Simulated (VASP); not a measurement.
# SiNi2 (P6_3/mmc) in VASP: further runs, part 2 of 2

VASP 6.6.1.

### 3 Single point, LDA

Input file INCAR:

```
SYSTEM = SiNi2
PREC = Accurate
ENCUT = 520
EDIFF = 1E-6
ISMEAR = 0
SIGMA = 0.1
LREAL = .FALSE.
LASPH = .TRUE.
NELM = 60
ALGO = Fast
ISIF = 2
LWAVE = .FALSE.
LCHARG = .FALSE.
GGA = CA
ISYM = 0
NBANDS = 33
```

Input file KPOINTS:

```
Automatic mesh
0
G
  9 7 10
  0 0 0
```

Input file POSCAR:

```
SiNi2
1.0
    3.8684636528      0.0000000000      0.0000000000
    0.0000000000      4.9169852583      0.0000000000
    1.9342318264      0.0000000000      3.3501877970
Si Ni
2 4
Direct
    0.3333333333      0.2500000000      0.3333333333
    0.6666666667      0.7500000000      0.6666666667
    0.0000000000      0.0000000000      0.0000000000
    0.0000000000      0.5000000000      0.0000000000
    0.3333333333      0.7500000000      0.3333333333
    0.6666666667      0.2500000000      0.6666666667
```

Potentials or basis: VASP PAW LDA potentials, release 64 (Si, Ni).

Command:

```sh
> cat potpaw_LDA.64/Si/POTCAR potpaw_LDA.64/Ni/POTCAR > POTCAR
> mpirun -np 1 vasp_std > vasp.out
```

OUTCAR:

```text
SYSTEM = SiNi2
   PREC = Accurate
   ENCUT = 520
   EDIFF = 1E-6
   ISMEAR = 0
   LREAL = .FALSE.
   LASPH = .TRUE.
   NELM = 60
   ISIF = 2
   GGA = CA
   ISYM = 0

 ion  position               nearest neighbor table
   1  0.333  0.250  0.333-   6 2.23   6 2.23   6 2.23   5 2.46   5 2.46   4 2.55   3 2.55   4 2.55
                             3 2.55   4 2.55   3 2.55
   2  0.667  0.750  0.667-   5 2.23   5 2.23   5 2.23   6 2.46   6 2.46   4 2.55   3 2.55   3 2.55
                             4 2.55   4 2.55   3 2.55
   3  0.000  0.000  0.000-   4 2.46   4 2.46   1 2.55   5 2.55   6 2.55   2 2.55   2 2.55   6 2.55
                             1 2.55   5 2.55   5 2.55   6 2.55   2 2.55   1 2.55
   4  0.000  0.500  0.000-   3 2.46   3 2.46   1 2.55   5 2.55   6 2.55   2 2.55   2 2.55   6 2.55
                             1 2.55   5 2.55   5 2.55   6 2.55   2 2.55   1 2.55
   5  0.333  0.750  0.333-   2 2.23   2 2.23   2 2.23   1 2.46   1 2.46   4 2.55   3 2.55   4 2.55
                             3 2.55   4 2.55   3 2.55
   6  0.667  0.250  0.667-   1 2.23   1 2.23   1 2.23   2 2.46   2 2.46   4 2.55   3 2.55   3 2.55
                             4 2.55   4 2.55   3 2.55

IMPORTANT INFORMATION: All symmetrisations will be switched off!
NOSYMM: (Re-)initialisation of all symmetry stuff for point group C_1.

----------------------------------------------------------------------------------------

                                     Primitive cell

  volume of cell :      63.7245

  direct lattice vectors                    reciprocal lattice vectors
     3.868463653  0.000000000  0.000000000     0.258500555  0.000000000 -0.149245365
     0.000000000  4.916985258  0.000000000     0.000000000  0.203376652  0.000000000
     1.934231826  0.000000000  3.350187797     0.000000000  0.000000000  0.298490730

  length of vectors
     3.868463653  4.916985258  3.868463653     0.298490730  0.203376652  0.298490730

  position of ions in fractional coordinates (direct lattice)
     0.333333333  0.250000000  0.333333333
     0.666666667  0.750000000  0.666666667
     0.000000000  0.000000000  0.000000000
     0.000000000  0.500000000  0.000000000
     0.333333333  0.750000000  0.333333333
[... 130 lines left out ...]
   LHFCALC =     F    Hartree Fock is set to
   AEXX    =    0.0000 exact exchange contribution
   IVDW    =     0    specifies the selected vdW correction
   LEPSILON=     F    determine dielectric tensor
   LRPA    =     F    only Hartree local field effects (RPA)
 non-spin polarized calculation
 RMM-DIIS sequential band-by-band and
 Gauss-broadening in eV      SIGMA  =   0.10
  energy-cutoff  :      520.00
  volume of cell :       63.72
 maximum number of plane-waves:      1732
 NGX is ok and might be reduce to    30

 number of electron      47.9999978 magnetization

 Free energy of the ion-electron system (eV)
  ---------------------------------------------------
  ext. energy  EPLUGINS =         0.00000000
  ---------------------------------------------------
  free energy    TOTEN  =       -41.85759957 eV

  energy without entropy =      -41.84166051  energy(sigma->0) =      -41.84963004

 E-fermi :  11.3423     XC(G=0): -13.3362

 val. band max:       11.3390975662   @ k =   0.3333   0.4286   0.2000
 cond. band min:      11.3470831095   @ k =  -0.1111   0.0000   0.1000
 fundamental gap:      0.0079855434
 Fermi energy:        11.3422828760

 k-point     1 :       0.0000    0.0000    0.0000
  band No.  band energies     occupation
      1      -1.3862      2.00000
      2       3.0901      2.00000
      3       4.8203      2.00000
      4       6.1529      2.00000
      5       6.1534      2.00000
      6       7.3131      2.00000
[... 853 lines left out ...]
     32      16.2408      0.00000
     33      16.2476      0.00000

 [... further k-points ...]

------------------------ aborting loop because EDIFF is reached ----------------------------------------

  FORCE on cell =-STRESS in cart. coord.  units (eV):
  Direction    XX          YY          ZZ          XY          YZ          ZX
  --------------------------------------------------------------------------------------
  -------------------------------------------------------------------------------------
  Total       -2.4799165     -2.2131309     -2.4645447      0.0000222     -0.0000249      0.0032397
  in kB      -62.3506621    -55.6430737    -61.9641801      0.0005582     -0.0006254      0.0814546
  external PRESSURE =     -59.9859720 kB  Pullay stress =       0.0000000 kB

 VOLUME and BASIS-vectors are now :
 -----------------------------------------------------------------------------
  energy-cutoff  :      520.00
  volume of cell :       63.72
      direct lattice vectors                 reciprocal lattice vectors
     3.868463653  0.000000000  0.000000000     0.258500555  0.000000000 -0.149245365
     0.000000000  4.916985258  0.000000000     0.000000000  0.203376652  0.000000000
     1.934231826  0.000000000  3.350187797     0.000000000  0.000000000  0.298490730

 POSITION                                       TOTAL-FORCE (eV/Angst)
 -----------------------------------------------------------------------------------
      1.93423      1.22925      1.11673         0.001571     -0.000001      0.001159
      3.86846      3.68774      2.23346        -0.001577     -0.000001     -0.001162
      0.00000      0.00000      0.00000         0.000001     -0.000002      0.000001
      0.00000      2.45849      0.00000        -0.000000      0.000004      0.000000
      1.93423      3.68774      1.11673         0.003926     -0.000018     -0.002590
      3.86846      1.22925      2.23346        -0.003922      0.000018      0.002591
 -----------------------------------------------------------------------------------
    total drift:                                0.000001      0.000001      0.000001

  FREE ENERGIE OF THE ION-ELECTRON SYSTEM (eV)
  ---------------------------------------------------
  free  energy   TOTEN  =       -41.8575995700 eV

  energy  without entropy=      -41.8416605078  energy(sigma->0) =      -41.84963004
```

OSZICAR:

```text
N       E                     dE             d eps       ncg     rms          rms(c)
DAV:   1     0.318327151419E+03    0.31833E+03   -0.20843E+04 21000   0.189E+03
DAV:   2    -0.229074703841E+02   -0.34123E+03   -0.32285E+03 20874   0.371E+02
DAV:   3    -0.463614179299E+02   -0.23454E+02   -0.22173E+02 23130   0.124E+02
DAV:   4    -0.469853701915E+02   -0.62395E+00   -0.62048E+00 25246   0.185E+01
DAV:   5    -0.470075877293E+02   -0.22218E-01   -0.22208E-01 26261   0.323E+00    0.242E+01
RMM:   6    -0.482390923425E+02   -0.12315E+01   -0.66228E+01 22642   0.823E+01    0.241E+01
RMM:   7    -0.421214444619E+02    0.61176E+01   -0.18984E+01 21009   0.470E+01    0.735E+00
RMM:   8    -0.428348072957E+02   -0.71336E+00   -0.24220E+00 21727   0.147E+01    0.110E+01
RMM:   9    -0.418625799037E+02    0.97223E+00   -0.11146E+00 21659   0.110E+01    0.119E+00
RMM:  10    -0.418579395397E+02    0.46404E-02   -0.86201E-02 22708   0.194E+00    0.649E-01
RMM:  11    -0.418566573890E+02    0.12822E-02   -0.29545E-02 25135   0.140E+00    0.310E-01
RMM:  12    -0.418576015842E+02   -0.94420E-03   -0.10471E-02 27619   0.555E-01    0.245E-01
RMM:  13    -0.418578826595E+02   -0.28108E-03   -0.15835E-03 26188   0.280E-01    0.222E-01
RMM:  14    -0.418576882512E+02    0.19441E-03   -0.64484E-04 23347   0.224E-01    0.121E-01
RMM:  15    -0.418575908504E+02    0.97401E-04   -0.30646E-04 23384   0.159E-01    0.480E-02
RMM:  16    -0.418576015742E+02   -0.10724E-04   -0.13024E-04 30197   0.610E-02    0.388E-02
RMM:  17    -0.418575999420E+02    0.16321E-05   -0.12236E-05 25502   0.250E-02    0.251E-02
RMM:  18    -0.418575995700E+02    0.37198E-06   -0.37237E-06 17332   0.134E-02
   1 F= -.41857600E+02 E0= -.41849630E+02  d E =-.159391E-01
```

stdout:

```text
POSCAR found type information on POSCAR SiNi
 POSCAR found :  2 types and       6 ions
 scaLAPACK will be used
 LDA part: xc-table for (Slater(with rela. corr.)+CA(PZ))
 , standard interpolation
 -----------------------------------------------------------------------------
|                                                                             |
|           W    W    AA    RRRRR   N    N  II  N    N   GGGG   !!!           |
|           W    W   A  A   R    R  NN   N  II  NN   N  G    G  !!!           |
|           W    W  A    A  R    R  N N  N  II  N N  N  G       !!!           |
|           W WW W  AAAAAA  RRRRR   N  N N  II  N  N N  G  GGG   !            |
|           WW  WW  A    A  R   R   N   NN  II  N   NN  G    G                |
|           W    W  A    A  R    R  N    N  II  N    N   GGGG   !!!           |
|                                                                             |
|     Your reciprocal lattice and k-lattice belong to different lattice       |
|     classes:                                                                |
|                                                                             |
|        The reciprocal lattice is hexagonal,                                 |
|        whereas your k-lattice is simple monoclinic.                         |
|                                                                             |
|     Results are often still useful ...                                      |
|                                                                             |
 -----------------------------------------------------------------------------

 POSCAR, INCAR and KPOINTS ok, starting setup
 FFT: planning ... GRIDC
 FFT: planning ... GRID_SOFT
 FFT: planning ... GRID
 WAVECAR not read
 entering main loop
```

Wall time 11 min (1 thread of Intel Xeon 8259CL, shared host); peak memory 0.56 GiB.

Results:

| Property | Result |
| --- | --- |
| Free energy | -41.8576 eV |
| Pressure | -6.0 GPa |
| Largest force | 0.005 eV/Å |
| Band gap on the k mesh | zero (bands 24 and 25 overlap by 3.31 eV) |

Forces in eV/Å, atoms in the order of the input:
```
Si   0.002  0.000  0.001
Si  -0.002  0.000 -0.001
Ni   0.000  0.000  0.000
Ni   0.000  0.000  0.000
Ni   0.004  0.000 -0.003
Ni  -0.004  0.000  0.003
```

Levels at points of the mesh, in eV from the Fermi level:
```tsv
k point	band 21	band 22	band 23	band 24	band 25	band 26	band 27	band 28
(0.00, 0.00, 0.00)	-0.66	-0.66	0.14	2.73	2.79	2.79	2.90	2.90
(0.00, 0.00, 0.50)	-1.38	-1.25	-1.03	-0.72	-0.58	1.20	1.88	3.02
```

Caveat: the cell stands under tension.
